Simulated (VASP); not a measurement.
# AlRu (Pm-3m) in VASP: single point with PBE

Aim: the single point of AlRu with PBE.

Program: VASP 6.6.1. These are calculated values, not measurements. Logs are shortened: lines on timing, memory, paths and dates and some standing lists are left out, and cuts for length are marked.

### Step 1. The cell of the first run

The structure is cubic, space group Pm-3m (No. 221). The conventional cell has a = 3.004 Å, b = 3.004 Å, c = 3.004 Å, α = 90.00°, β = 90.00°, γ = 90.00°. Al (site symmetry m-3m) has 8 Ru at 2.60 Å and 6 Al at 3.00 Å within 3.4 Å. Ru (site symmetry m-3m) has 8 Al at 2.60 Å and 6 Ru at 3.00 Å within 3.4 Å.

### Step 2. Single point, PBE

File INCAR:

```
SYSTEM = AlRu
  PREC = Accurate
  ENCUT = 500
  EDIFF = 1E-6
  ISMEAR = 0
  SIGMA = 0.1
  LREAL = .False.
  LASPH = .True.
  NELM = 120
  ALGO = Normal
  ISIF = 2
  LWAVE = .False.
  LCHARG = .False.
  GGA = PE
  NBANDS = 16
  GGA_COMPAT = .False.
```

File KPOINTS:

```
regular mesh
0
Gamma
  14 14 14
  0 0 0
```

File POSCAR:

```
AlRu
1.0
    3.0040350103      0.0000000000      0.0000000000
    0.0000000000      3.0040350103      0.0000000000
    0.0000000000      0.0000000000      3.0040350103
Al Ru
1 1
Direct
    0.0000000000      0.0000000000      0.0000000000
    0.5000000000      0.5000000000      0.5000000000
```

Potentials or basis: VASP PAW PBE potentials, release 64 (Al, Ru_pv).

Launch:

```console
$ cat potpaw_PBE.64/Al/POTCAR potpaw_PBE.64/Ru_pv/POTCAR > POTCAR
$ mpirun -np 1 vasp_std > vasp.out
```

OUTCAR:

```text
SYSTEM = AlRu
   PREC = Accurate
   ENCUT = 500
   EDIFF = 1E-6
   ISMEAR = 0
   LREAL = .False.
   LASPH = .True.
   NELM = 120
   ISIF = 2
   GGA = PE

 ion  position               nearest neighbor table
   1  0.000  0.000  0.000-   2 2.60   2 2.60   2 2.60   2 2.60   2 2.60   2 2.60   2 2.60   2 2.60

   2  0.500  0.500  0.500-   1 2.60   1 2.60   1 2.60   1 2.60   1 2.60   1 2.60   1 2.60   1 2.60

  LATTYP: Found a simple cubic cell.
 ALAT       =     3.0040350103

  Lattice vectors:

 A1 = (   3.0040350103,   0.0000000000,   0.0000000000)
 A2 = (   0.0000000000,   3.0040350103,   0.0000000000)
 A3 = (   0.0000000000,   0.0000000000,   3.0040350103)

Analysis of symmetry for initial positions (statically):
=====================================================================
 Subroutine PRICEL returns:
 Original cell was already a primitive cell.

 Routine SETGRP: Setting up the symmetry group for a
 simple cubic supercell.

 Subroutine GETGRP returns: Found 48 space group operations
 (whereof 48 operations were pure point group operations)
 out of a pool of 48 trial point group operations.

The static configuration has the point symmetry O_h .

Analysis of symmetry for dynamics (positions and initial velocities):
=====================================================================
 Subroutine PRICEL returns:
 Original cell was already a primitive cell.

 Routine SETGRP: Setting up the symmetry group for a
 simple cubic supercell.

 Subroutine GETGRP returns: Found 48 space group operations
 (whereof 48 operations were pure point group operations)
 out of a pool of 48 trial point group operations.

The dynamic configuration has the point symmetry O_h .

 Subroutine INISYM returns: Found 48 space group operations
 (whereof 48 operations are pure point group operations),
 and found     1 'primitive' translations

----------------------------------------------------------------------------------------

                                     Primitive cell

  volume of cell :      27.1091

  direct lattice vectors                    reciprocal lattice vectors
     3.004035010  0.000000000  0.000000000     0.332885601  0.000000000  0.000000000
     0.000000000  3.004035010  0.000000000     0.000000000  0.332885601  0.000000000
     0.000000000  0.000000000  3.004035010     0.000000000  0.000000000  0.332885601

  length of vectors
     3.004035010  3.004035010  3.004035010     0.332885601  0.332885601  0.332885601

  position of ions in fractional coordinates (direct lattice)
     0.000000000  0.000000000  0.000000000
     0.500000000  0.500000000  0.500000000

  ion indices of the primitive-cell ions
   primitive index   ion index
                 1           1
                 2           2

----------------------------------------------------------------------------------------

 KPOINTS: regular mesh

Automatic generation of k-mesh.
 Grid dimensions read from file:
 generate k-points for:   14   14   14

 Generating k-lattice:

  Cartesian coordinates                     Fractional coordinates (reciprocal lattice)
     0.023777543  0.000000000  0.000000000     0.071428571  0.000000000  0.000000000
     0.000000000  0.023777543  0.000000000     0.000000000  0.071428571  0.000000000
     0.000000000  0.000000000  0.023777543     0.000000000  0.000000000  0.071428571

  Length of vectors
     0.023777543  0.023777543  0.023777543

  Shift w.r.t. Gamma in fractional coordinates (k-lattice)
     0.000000000  0.000000000  0.000000000

 Subroutine IBZKPT returns following result:
 ===========================================

 Found    120 irreducible k-points:

 Following reciprocal coordinates:
            Coordinates               Weight
  0.000000  0.000000  0.000000      1.000000
  0.071429  0.000000  0.000000      6.000000
  0.142857  0.000000  0.000000      6.000000
  0.214286  0.000000  0.000000      6.000000
  0.285714  0.000000  0.000000      6.000000
  0.357143  0.000000  0.000000      6.000000
[... 16 lines left out ...]
  0.285714  0.214286  0.000000     24.000000
  0.357143  0.214286  0.000000     24.000000
 [... further k-points ...]
   k-points           NKPTS =    120   k-points in BZ     NKDIM =    120   number of bands    NBANDS=     16
   number of dos      NEDOS =    301   number of ions     NIONS =      2
   total plane-waves  NPLWV =  13824
   dimension x,y,z NGX =    24 NGY =   24 NGZ =   24
   dimension x,y,z NGXF=    48 NGYF=   48 NGZF=   48
   ions per type =               1   1
   NGX,Y,Z   is equivalent  to a cutoff of  13.28, 13.28, 13.28 a.u.
   NGXF,Y,Z  is equivalent  to a cutoff of  26.56, 26.56, 26.56 a.u.
 SYSTEM =  AlRu
   PREC   = accura    normal or accurate (medium, high low for compatibility)
   ISTART =      0    job   : 0-new  1-cont  2-samecut
   ICHARG =      2    charge: 1-file 2-atom 10-const
   ISPIN  =      1    spin polarized calculation?
   LNONCOLLINEAR =      F non collinear calculations
   LSORBIT =      F    spin-orbit coupling
   LASPH  =      T    aspherical Exc in radial PAW
   ENCUT  =  500.0 eV  36.75 Ry    6.06 a.u.   5.48  5.48  5.48*2*pi/ulx,y,z
   NELM   =    120;   NELMIN=  2; NELMDL= -5     # of ELM steps
   EDIFF  = 0.1E-05   stopping-criterion for ELM
   LREAL  =      F    real-space projection
   EDIFFG = 0.1E-04   stopping-criterion for IOM
   NSW    =      0    number of steps for IOM
   IBRION =     -1    ionic relax: 0-MD 1-quasi-New 2-CG
   NFREE  =      0    steps in history (QN), initial steepest desc. (CG)
   ISIF   =      2    stress and relaxation
   ISYM   =      2    0-nonsym 1-usesym 2-fastsym
   POTIM  = 0.5000    time-step for ionic-motion
   TEBEG  =    0.0;   TEEND  =   0.0 temperature during run
   PSTRESS=    0.0 pullay stress
   NELECT =      17.0000    total number of electrons
   NUPDOWN=      -1.0000    fix difference up-down
   EMIN   =  10.00;   EMAX   =-10.00  energy-range for DOS
   EFERMI =   0.00;   METHOD = LEGACY
   ISMEAR =     0;   SIGMA  =   0.10  broadening in eV -4-tet -1-fermi 0-gaus
   EFERMI_NEDOS =   21; number of points for ismear=-14 and -15
   IALGO  =     38    algorithm
   IMIX   =      4    mixing-type and parameters
     AMIX     =   0.40;   BMIX     =  1.00
     AMIX_MAG =   1.60;   BMIX_MAG =  1.00
  volume/ion in A,a.u.               =      13.55        91.47
  Fermi-wavevector in a.u.,A,eV,Ry     =   1.401262  2.648002 26.715535  1.963536
  Thomas-Fermi vector in A             =   2.524141
   LORBIT       =      0    0 simple, 1 ext, 2 COOP (PROOUT), +10 PAW based schemes
   GGA     = PE    functional components
   LHFCALC =     F    Hartree Fock is set to
   AEXX    =    0.0000 exact exchange contribution
   IVDW    =     0    specifies the selected vdW correction
   LEPSILON=     F    determine dielectric tensor
   LRPA    =     F    only Hartree local field effects (RPA)
 non-spin polarized calculation
 Gauss-broadening in eV      SIGMA  =   0.10
  energy-cutoff  :      500.00
  volume of cell :       27.11
 maximum number of plane-waves:       715
 NGX is ok and might be reduce to    24

 number of electron      16.9999996 magnetization

 Free energy of the ion-electron system (eV)
  ---------------------------------------------------
  ext. energy  EPLUGINS =         0.00000000
  ---------------------------------------------------
  free energy    TOTEN  =       -14.25808588 eV

  energy without entropy =      -14.24824797  energy(sigma->0) =      -14.25316693

 E-fermi :  10.5400     XC(G=0): -12.5025

 val. band max:       10.5248253319   @ k =   0.5000   0.2857   0.1429
 cond. band min:      10.5406912944   @ k =   0.1429   0.0714   0.0714
 fundamental gap:      0.0158659625
 Fermi energy:        10.5399531441

 k-point     1 :       0.0000    0.0000    0.0000
  band No.  band energies     occupation
      1     -31.2196      2.00000
      2     -31.2196      2.00000
      3     -31.2196      2.00000
      4       0.9400      2.00000
      5       7.0454      2.00000
      6       7.0454      2.00000
[... 8 lines left out ...]
     15      22.6695      0.00000
     16      25.4146      0.00000

 k-point     2 :       0.0714    0.0000    0.0000
  band No.  band energies     occupation
      1     -31.2296      2.00000
      2     -31.2188      2.00000
      3     -31.2188      2.00000
      4       1.0370      2.00000
      5       7.0784      2.00000
      6       7.0793      2.00000
[... 8 lines left out ...]
     15      22.6697      0.00000
     16      25.7236      0.00000

 k-point     3 :       0.1429    0.0000    0.0000
  band No.  band energies     occupation
      1     -31.2576      2.00000
      2     -31.2164      2.00000
      3     -31.2164      2.00000
      4       1.3239      2.00000
      5       7.1495      2.00000
      6       7.1768      2.00000
[... 8 lines left out ...]
     15      22.6722      0.00000
     16      26.7035      0.00000

 k-point     4 :       0.2143    0.0000    0.0000
  band No.  band energies     occupation
      1     -31.2977      2.00000
      2     -31.2130      2.00000
      3     -31.2130      2.00000
      4       1.7879      2.00000
      5       7.1707      2.00000
      6       7.3241      2.00000
[... 8 lines left out ...]
     15      23.0377      0.00000
     16      27.5501      0.00000

 k-point     5 :       0.2857    0.0000    0.0000
  band No.  band energies     occupation
      1     -31.3421      2.00000
      2     -31.2092      2.00000
      3     -31.2092      2.00000
      4       2.4094      2.00000
      5       7.0031      2.00000
      6       7.4976      2.00000
[... 8 lines left out ...]
     15      23.3816      0.00000
     16      26.2279      0.00000

 k-point     6 :       0.3571    0.0000    0.0000
  band No.  band energies     occupation
      1     -31.3818      2.00000
      2     -31.2058      2.00000
      3     -31.2058      2.00000
      4       3.1617      2.00000
      5       6.5390      2.00000
      6       7.6646      2.00000
[... 8 lines left out ...]
     15      23.5974      0.00000
     16      24.9444      0.00000

 k-point     7 :       0.4286    0.0000    0.0000
  band No.  band energies     occupation
      1     -31.4091      2.00000
      2     -31.2035      2.00000
      3     -31.2035      2.00000
      4       4.0076      2.00000
      5       5.8117      2.00000
      6       7.7868      2.00000
[... 8 lines left out ...]
     15      23.7046      0.00000
     16      23.7807      0.00000

 k-point     8 :       0.5000    0.0000    0.0000
  band No.  band energies     occupation
      1     -31.4189      2.00000
      2     -31.2026      2.00000
      3     -31.2026      2.00000
      4       4.7673      2.00000
      5       5.0782      2.00000
      6       7.8320      2.00000
[... 8 lines left out ...]
     15      23.1195      0.00000
     16      23.1195      0.00000

 k-point     9 :       0.0714    0.0714    0.0000
  band No.  band energies     occupation
      1     -31.2292      2.00000
      2     -31.2283      2.00000
      3     -31.2180      2.00000
      4       1.1334      2.00000
      5       7.1112      2.00000
      6       7.1152      2.00000
[... 8 lines left out ...]
     15      22.6698      0.00000
     16      26.0037      0.00000
[... 172 lines left out ...]
 k-point    19 :       0.3571    0.1429    0.0000
  band No.  band energies     occupation
      1     -31.3774      2.00000
      2     -31.2425      2.00000
      3     -31.2026      2.00000
      4       3.4511      2.00000
      5       6.6182      2.00000
      6       7.8316      2.00000
[... 8 lines left out ...]
     15      23.5242      0.00000
     16      24.8113      0.00000

 k-point    20 :       0.4286    0.1429    0.0000
  band No.  band energies     occupation
      1     -31.4045      2.00000
      2     -31.2399      2.00000
      3     -31.2002      2.00000
      4       4.2485      2.00000
      5       5.9120      2.00000
      6       7.9798      2.00000
[... 8 lines left out ...]
     15      22.6710      0.00000
     16      23.6656      0.00000

 k-point    21 :       0.5000    0.1429    0.0000
  band No.  band energies     occupation
      1     -31.4142      2.00000
      2     -31.2390      2.00000
      3     -31.1994      2.00000
      4       5.0028      2.00000
      5       5.1807      2.00000
      6       8.0407      2.00000
[... 8 lines left out ...]
     15      22.6708      0.00000
     16      22.6994      0.00000

 k-point    22 :       0.2143    0.2143    0.0000
  band No.  band energies     occupation
      1     -31.2921      2.00000
      2     -31.2877      2.00000
      3     -31.2064      2.00000
      4       2.5639      2.00000
      5       7.3060      2.00000
      6       7.6558      2.00000
[... 8 lines left out ...]
     15      25.0659      0.00000
     16      25.1526      0.00000

 k-point    23 :       0.2857    0.2143    0.0000
  band No.  band energies     occupation
      1     -31.3336      2.00000
      2     -31.2853      2.00000
      3     -31.2026      2.00000
      4       3.1171      2.00000
      5       7.1130      2.00000
      6       7.8513      2.00000
[... 8 lines left out ...]
     15      24.0531      0.00000
     16      25.7434      0.00000

 k-point    24 :       0.3571    0.2143    0.0000
  band No.  band energies     occupation
      1     -31.3727      2.00000
      2     -31.2813      2.00000
      3     -31.1992      2.00000
      4       3.7652      2.00000
      5       6.6690      2.00000
      6       8.0425      2.00000
[... 8 lines left out ...]
     15      22.9645      0.00000
     16      24.7944      0.00000

 [... further k-points ...]

------------------------ aborting loop because EDIFF is reached ----------------------------------------

  FORCE on cell =-STRESS in cart. coord.  units (eV):
  Direction    XX          YY          ZZ          XY          YZ          ZX
  --------------------------------------------------------------------------------------
  -------------------------------------------------------------------------------------
  Total       -0.0037345     -0.0037345     -0.0037345      0.0000000      0.0000000      0.0000000
  in kB       -0.2207121     -0.2207121     -0.2207121      0.0000000      0.0000000      0.0000000
  external PRESSURE =      -0.2207121 kB  Pullay stress =       0.0000000 kB

 VOLUME and BASIS-vectors are now :
 -----------------------------------------------------------------------------
  energy-cutoff  :      500.00
  volume of cell :       27.11
      direct lattice vectors                 reciprocal lattice vectors
     3.004035010  0.000000000  0.000000000     0.332885601  0.000000000  0.000000000
     0.000000000  3.004035010  0.000000000     0.000000000  0.332885601  0.000000000
     0.000000000  0.000000000  3.004035010     0.000000000  0.000000000  0.332885601

 POSITION                                       TOTAL-FORCE (eV/Angst)
 -----------------------------------------------------------------------------------
      0.00000      0.00000      0.00000         0.000000      0.000000      0.000000
      1.50202      1.50202      1.50202         0.000000      0.000000      0.000000
 -----------------------------------------------------------------------------------
    total drift:                                0.000000     -0.000000     -0.000000

  FREE ENERGIE OF THE ION-ELECTRON SYSTEM (eV)
  ---------------------------------------------------
  free  energy   TOTEN  =       -14.2580858829 eV

  energy  without entropy=      -14.2482479715  energy(sigma->0) =      -14.25316693
```

Run time: 25 s. Hardware: 1 thread of Intel Xeon 8481C, shared host; peak memory 0.18 GiB.

What came out:

```
Free energy            : -14.2581 eV
Pressure               : 0.0 GPa
Band gap on the k mesh : zero (an odd number of electrons rules out a gap without spin polarisation)
```
